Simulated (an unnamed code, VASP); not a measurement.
# One calculation of I, two programs

INCAR

```
ALGO = Normal
EDIFF = 1E-8
ENCUT = 520
GGA = PE
ISIF = 2
ISMEAR = -1
LASPH = T
LCHARG = F
LEFG = T
LREAL = F
LWAVE = F
NBANDS = 10
NELM = 80
PREC = Accurate
SIGMA = 0.03
```

File KPOINTS:

```
k-points
0
Gamma
  14 14 14
```

File POSCAR:

```
I
1.0
   -2.0774101275      2.0774101275      2.0774101275
    2.0774101275     -2.0774101275      2.0774101275
    2.0774101275      2.0774101275     -2.0774101275
I
1
Direct
    0.0000000000      0.0000000000      0.0000000000
```

Input for the unnamed code:

```yaml
crystal:
  lattice:
    - [-2.0774101275, 2.0774101275, 2.0774101275]
    - [2.0774101275, -2.0774101275, 2.0774101275]
    - [2.0774101275, 2.0774101275, -2.0774101275]
  atoms:
    - { symbol: I, position: [0.0, 0.0, 0.0] }
kpoints:
  mp_grid: { grid: [14, 14, 14] }
  band_path:
    path:
      - [0.0, 0.0, 0.0]
      - [0.5, -0.5, 0.5]
      - [0.0, 0.0, 0.5]
      - [0.0, 0.0, 0.0]
      - [0.25, 0.25, 0.25]
      - [0.5, -0.5, 0.5]
      - [0.25, 0.25, 0.25]
      - [0.0, 0.0, 0.5]
    npoints: 14
scf:
  occupations: { method: fermi_dirac, width: 0.03 }
hamiltonian:
  xc: pbe
  pseudopotentials: { kind: paw }
output:
  forces: true
  stress: true
  eigenvalues: true
  efg: { contact_densities: true }
  populations: true
  bader: true
  dos: { projected: true, de: 0.2, e_range: [-14, 8] }
  write_density: true
  write_potential: true
  elf: true
  volumetric_format: npy
```

Alike in both runs: task electric field gradients; functional PBE; k mesh 14 × 14 × 14; occupations fermi-dirac, width 0.03 eV; no spin polarisation.

```csv
,VASP,unnamed code
version,VASP 6.6.1,unnamed code
potentials or method,"VASP PAW PBE potentials, release 64 (I)","PAW with the unnamed code's default frozen-core files, scalar-relativistic"
plane-wave cutoff (eV),520,420
valence electrons in the cell,7,17
```

```csv
,VASP,unnamed code,unnamed code less VASP
pressure (GPa),0.0,0.0,+0.02
```

With one functional, cell and mesh, what is left measures potentials, basis and numerics. VASP's potentials hold 7 valence electrons a cell and the unnamed code's 17, so a difference there can come from the potentials and not from the codes.

Neither program's run includes spin-orbit coupling.

How long it took:

|  | unnamed code | VASP |
| --- | --- | --- |
| wall time | 7.7 s | not given |
| run on | 1 thread | 1 core |
| processor | Arm Neoverse V2 | Intel Xeon (Emerald Rapids) |
| launch command | `dft run input.yaml --threads 1 --pin off --max-ram 2048MiB --backend cpu --events-out ev --progress --plain --runs-dir out` | `mpirun -np 1 vasp_std > vasp.out` |

Each time is that of a single run on a host shared with other jobs, which can slow it. A run may also have computed things that aren't shown. The unnamed code was a development build.
